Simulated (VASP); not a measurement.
# PbO (rocksalt type): single point with PBE

The system is PbO (rocksalt type).

```
Pb O
1.0
     0.00000    2.60571    2.60571
     2.60571    0.00000    2.60571
     2.60571    2.60571    0.00000
Pb O
1 1
Direct
  0.00000 0.00000 0.00000
  0.50000 0.50000 0.50000
```

This cell differs from its parent crystal: volume scaled by 0.97.

```json
{"Program": "VASP 6.6.1", "Task": "single point", "Functional": "PBE", "Potentials or basis": "VASP PAW PBE potentials, release 64 (Pb_d, O)", "Cutoff": "520 eV", "k mesh": "12 × 12 × 12", "Occupations": "fermi-dirac, width 0.05 eV", "Spin": "no spin polarisation", "Dipole correction": "no", "Further INCAR settings": "ALGO = Normal; EDIFF = 1e-06; NBANDS = 17"}
```

```
Pressure               : 2.7 GPa
Band gap on the k mesh : 0.46 eV, indirect (least direct gap 0.56 eV)
```

Levels at points of the mesh, in eV from the valence-band top:
```
           k point  band 7  band 8  band 9  band 10  band 11  band 12  band 13  band 14
(0.00, 0.00, 0.00)   -7.47   -2.42   -2.42    -2.42     8.38     8.38     8.38    10.36
(0.50, 0.00, 0.00)   -8.53   -2.00   -2.00    -0.10     0.46     5.04     5.04    10.17
(0.50, 0.50, 0.00)   -6.02   -5.37   -3.43    -3.43     4.03     6.36     6.36     6.61
```

Run time: 18 s on 1 thread of Intel(R) Xeon(R) 6975P-C (Granite Rapids), on a shared host, peak memory 0.18 GiB.

Caveat: spin-orbit coupling is left out, which moves the levels of the heavy elements. A k mesh can miss the band edges.
